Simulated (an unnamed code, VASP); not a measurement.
MnGeF3 in VASP and in the unnamed code

```
Mn Ge F
1.0
     5.36080    0.00000    0.00000
    -2.68040    4.64259    0.00000
    -2.68040    1.54753    5.10410
Mn Ge F
2 2 6
Direct
  0.36388 0.63612 0.09164
  0.63612 0.36388 0.90836
  0.15687 0.84313 0.47061
  0.84313 0.15687 0.52939
  0.55990 0.79600 0.72210
  0.20400 0.04180 0.72210
  0.95820 0.44010 0.72210
  0.44010 0.20400 0.27790
  0.79600 0.95820 0.27790
  0.04180 0.55990 0.27790
```

Alike in both runs: task single point; functional PBE; k mesh 4 × 4 × 4; no spin polarisation.

```csv
,VASP,unnamed code
version,VASP 6.6.1,unnamed code
potentials or method,"VASP PAW PBE potentials, release 64 (Mn_pv, Ge_d, F)",PAW plane waves
plane-wave cutoff (eV),520,420
occupations,"fermi-dirac, width 0.1 eV",fermi-dirac
valence electrons in the cell,96,100
```

```csv
,VASP,unnamed code,unnamed code less VASP
gap on the k mesh at the Fermi level (eV),none,none,-
pressure (GPa),21.7,21.6,-0.13
"traceless stress, the component that is largest in VASP (GPa)",-1.22,-1.14,+0.078
rms of the force components (eV/Å),1.368,1.347,-0.0209
```

Atom by atom the forces differ by 0.021 eV/Å (rms over components). A gap of «none» marks a metal or a gap that the smearing closes. VASP's potentials hold 96 valence electrons a cell and the unnamed code's 100, so a difference there can come from the potentials and not from the codes. The unnamed code's warnings: structure snapped to symmetry.
